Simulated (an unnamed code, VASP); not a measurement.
NaCr in VASP and in the unnamed code

Contents of INCAR:

```
SYSTEM = NaCr
  PREC = Accurate
  ENCUT = 600
  EDIFF = 1E-7
  ISMEAR = 0
  SIGMA = 0.1
  LREAL = .FALSE.
  LASPH = .TRUE.
  NELM = 150
  ALGO = Fast
  ISIF = 3
  LWAVE = .FALSE.
  LCHARG = .FALSE.
  ISPIN = 2
  MAGMOM = 0 4.3
  LORBIT = 11
  LMAXMIX = 4
  GGA = PE
  IBRION = 2
  NSW = 90
  EDIFFG = -0.04
```

The input KPOINTS:

```
Automatic mesh
0
G
  6 6 4
  0 0 0
```

The input POSCAR:

```
NaCr
1.0
    2.9587591143      0.0000000000      0.0000000000
    0.0000000000      2.9587591143      0.0000000000
    0.0000000000      0.0000000000      3.8780878391
Na Cr
1 1
Direct
    0.5000000000      0.5000000000      0.5000000000
    0.0000000000      0.0000000000      0.0000000000
```

Input for the unnamed code:

```yaml
crystal:
  lattice:
    - [2.9587591143, 0.0, 0.0]
    - [0.0, 2.9587591143, 0.0]
    - [0.0, 0.0, 3.8780878391]
  atoms:
    - { symbol: Na, position: [0.5, 0.5, 0.5] }
    - { symbol: Cr, position: [0.0, 0.0, 0.0], spin: 4.3 }
basis:
  ecutwfc: 420
kpoints:
  mp_grid: { grid: [6, 6, 4] }
hamiltonian:
  xc: pbe
scf:
  occupations: { method: gaussian, width: 0.1 }
  lower_state_search: "off"
output:
  forces: true
  stress: true
  eigenvalues: true
  populations: true
magnetization:
  spin_polarized: true
relax:
  adjacent_minimum: "off"
  f_tol: 0.04
  max_steps: 70
  cell: { stress_tol: 0.4 }
```

Alike in both runs: task relaxation of cell and atoms; functional PBE; k mesh 6 × 6 × 4; occupations gaussian, width 0.1 eV; collinear spin.

|  | VASP | unnamed code |
| --- | --- | --- |
| version | VASP 6.6.1 | unnamed code |
| potentials or method | VASP PAW PBE potentials, release 64 (Na_pv, Cr_pv), cutoff 600 eV | scalar-relativistic, plane waves, PAW |
| valence electrons in the cell | 19 | 23 |

|  | VASP | unnamed code | unnamed code less VASP |
| --- | --- | --- | --- |
| gap on the k mesh at the Fermi level, each at its own relaxed structure (eV) | none | none | - |
| net moment per atom (μB) | 2.39 | 2.40 | +0.002 |
| size of the moment on the site where the two differ most (μB) | 4.08 | 4.26 | +0.181 |
| relaxed volume (Å³/atom) | 24.41 | 24.58 | +0.170 |
| relaxed length of the cell vector where the two differ most in proportion (Å) | 5.061 | 5.106 | +0.0444 |

Site moments also hang on the region over which each program counts them. A gap of «none» marks a metal or a gap that the smearing closes. VASP's potentials hold 19 valence electrons a cell and the unnamed code's 23, so a difference there can come from the potentials and not from the codes.

The k mesh is coarse, so the values compare programs but aren't converged. Noted on VASP's run: the volume moved by over 15 %.

Time and hardware:

|  | VASP | unnamed code |
| --- | --- | --- |
| wall time | not given | 19 s |
| run on | 1 core | 1 thread |
| processor | AMD EPYC 7R13 (Zen 3) | Intel Xeon 6975P-C (Granite Rapids) |
| launch command | `mpirun -np 1 vasp_std > vasp.out` | `dft run input.yaml --threads 1 --pin off --max-ram 2560MiB --backend cpu --events-out ev --progress --plain --runs-dir out` |

Each time is that of a single run on a shared host, so it is rough. The unnamed code's time covers its whole relaxation, of 13 steps. The unnamed code was a development build.
